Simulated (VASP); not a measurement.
A run of VASP 6.6.1 is set up as follows.

Contents of INCAR:

```
SYSTEM = MgS
PREC     = Accurate       ! precision mode
ENCUT    = 600            ! plane-wave cutoff, eV
EDIFF    = 1E-8           ! SCF threshold, eV
ISMEAR   = 0              ! smearing method
SIGMA    = 0.01           ! smearing width, eV
LREAL    = .FALSE.        ! projectors in reciprocal space
LASPH    = .TRUE.         ! aspherical terms in the spheres
NELM     = 60             ! most SCF steps
ALGO     = Normal         ! electronic algorithm
ISIF     = 3              ! what is computed and relaxed
LWAVE    = .FALSE.        ! write WAVECAR
LCHARG   = .FALSE.        ! write CHGCAR
NBANDS   = 11             ! bands
IBRION   = 6              ! ionic algorithm
NFREE    = 2            
POTIM    = 0.015          ! step
NSW      = 1              ! ionic steps
```

KPOINTS

```
regular mesh
0
G
  7 7 7
  0 0 0
```

Contents of POSCAR:

```
MgS
1.0
    0.0000000000      2.6016500000      2.6016500000
    2.6016500000      0.0000000000      2.6016500000
    2.6016500000      2.6016500000      0.0000000000
S Mg
1 1
Direct
    0.5000000000      0.5000000000      0.5000000000
    0.0000000000      0.0000000000      0.0000000000
```

Potentials or basis: VASP PAW LDA potentials, release 64 (S, Mg).

Launch:

```console
$ cat potpaw_LDA.64/S/POTCAR potpaw_LDA.64/Mg/POTCAR > POTCAR
$ mpirun -np 1 vasp_std > vasp.out
```

Problem. Predict the elastic constants C11, C12, C44.

Solution. 133, 37, 54 GPa.

Problem. Predict the Voigt bulk modulus.

Solution. 69 GPa.

Problem. What does it give for the highest phonon frequency at Γ, LO-TO splitting left out?

Solution. 222 cm⁻¹.

Phonon frequencies in cm⁻¹ (negative: imaginary):
```
              q point        frequencies
(0.000, 0.000, 0.000)  0 0 0 222 222 222
```

Pressure term: the cell is under a tension of 3.8 GPa (a pressure of −3.8 GPa), the mean of the first three numbers on the first "in kB" line of OUTCAR. VASP's IBRION = 6 tables leave the pressure out of the nine constants of the upper-left block (C11, C12, …, C33). This is a convention, and it matters only for a stressed cell: the moduli and the test of stability need the slopes of stress against strain, which include it. So 3.8 GPa was taken from those nine, and the others, such as C44, are unchanged. That makes C11 133 GPa in place of 136, and the Voigt bulk modulus 69 GPa in place of 73.

Caveat: the cell is under stress, which shifts elastic constants.

The LDA elastic-constant run behind this (2 atoms in its input) took 4.2 min (wall time) on one MPI rank of Intel Xeon 6975P-C. The host was shared with other jobs.
